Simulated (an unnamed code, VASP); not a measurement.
One calculation of Li2TiO2, two programs

```
CELL_PARAMETERS angstrom
-0.04632 3.77467 -0.00465
-1.57200 -1.87536 4.69353
5.90732 -0.07069 -0.14757
ATOMIC_POSITIONS crystal
Li 0.27188 0.59643 0.17300
Li 0.34481 0.60837 0.66209
Li 0.68752 0.38859 0.35151
Li 0.71987 0.41085 0.81858
Ti 0.02512 0.98486 0.50498
Ti 0.98218 0.99321 0.00449
O 0.89015 0.72936 0.17711
O 0.83464 0.70960 0.68160
O 0.08364 0.27806 0.31502
O 0.16018 0.30068 0.81161
```

Change from the starting cell: cell x2, atoms moved at random (sigma 0.1 Å) and cell strained at random (1.5 %), then relaxed without symmetry.

Alike in both runs: task relaxation of cell and atoms; functional PBE; k mesh 6 × 6 × 4; occupations gaussian, width 0.2 eV; no spin polarisation.

|  | VASP | unnamed code |
| --- | --- | --- |
| version | VASP 6.6.1 | unnamed code |
| potentials or method | VASP PAW PBE potentials, release 64 (Li_sv, Ti_sv, O) | scalar-relativistic, plane waves, PAW |
| plane-wave cutoff (eV) | 600 | 420 |
| valence electrons in the cell | 60 | 60 |

The unnamed code gave:

```
gap on the k mesh at the Fermi level, each at its own relaxed structure (eV)  : none
relaxed volume (Å³/atom)                                                      : 10.59
relaxed length of the cell vector where the two differ most in proportion (Å) : 3.881
```

Problem. What did VASP give for the same quantities?

Solution. gap on the k mesh at the Fermi level, each at its own relaxed structure (eV): none; relaxed volume (Å³/atom): 10.57; relaxed length of the cell vector where the two differ most in proportion (Å): 3.874.

A gap of «none» marks a metal or a gap that the smearing closes.

Noted on VASP's run: the cutoff is under 1.25 times that of the potentials, so the pressure is a little rough.

How long it took:

- unnamed code: 5.3 min of wall time on 1 thread of an Arm Neoverse V1, started by `dft run input.yaml --threads 1 --pin off --max-ram 2560MiB --backend cpu --events-out ev --progress --plain --runs-dir out`.

Each time is that of a single run on a shared host, so it is rough. The unnamed code's time covers its whole relaxation, of 9 steps. The unnamed code was a development build. These times show the scale of the cost.
